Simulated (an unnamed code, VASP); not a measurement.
**One calculation of Re, two programs**

```xyz
2
Lattice="2.7515 0.0000 0.0000 -1.3757 2.3828 0.0000 0.0000 0.0000 4.4482" Properties=species:S:1:pos:R:3 pbc="T T T"
Re    0.0000    1.5886    1.1120
Re    1.3757    0.7943    3.3361
```

Change from the starting cell: volume scaled by 0.975.

Alike in both runs: task single point; functional PBE; k mesh 14 × 14 × 8; occupations fermi-dirac, width 0.08 eV; no spin polarisation.

```csv
,VASP,unnamed code
version,VASP 6.6.1,unnamed code
potentials or method,"VASP PAW PBE potentials, release 64 (Re), cutoff 520 eV","all-electron LAPW, scalar-relativistic"
```

VASP gave:

| Item | Value |
| --- | --- |
| pressure (GPa) | 9.4 |
| traceless stress, the component that is largest in VASP (GPa) | -0.08 |

Problem. Estimate the unnamed code's values.

Solution. Pressure (GPa): 9.9; traceless stress, the component that is largest in VASP (GPa): 0.04.

The unnamed code ran all-electron here, and VASP with PAW potentials.

Neither program's run includes spin-orbit coupling.

How long it took:

- unnamed code: 48 s of wall time on 1 thread of an Arm Neoverse V1, started by `dft run input.yaml --threads 1 --pin off --max-ram 2048MiB --backend cpu --events-out ev --progress --plain --runs-dir out`.

Each time is that of a single run on a host shared with other jobs, which can slow it. A time includes anything else that the run computed. The unnamed code was a development build. These times show the scale of the cost.
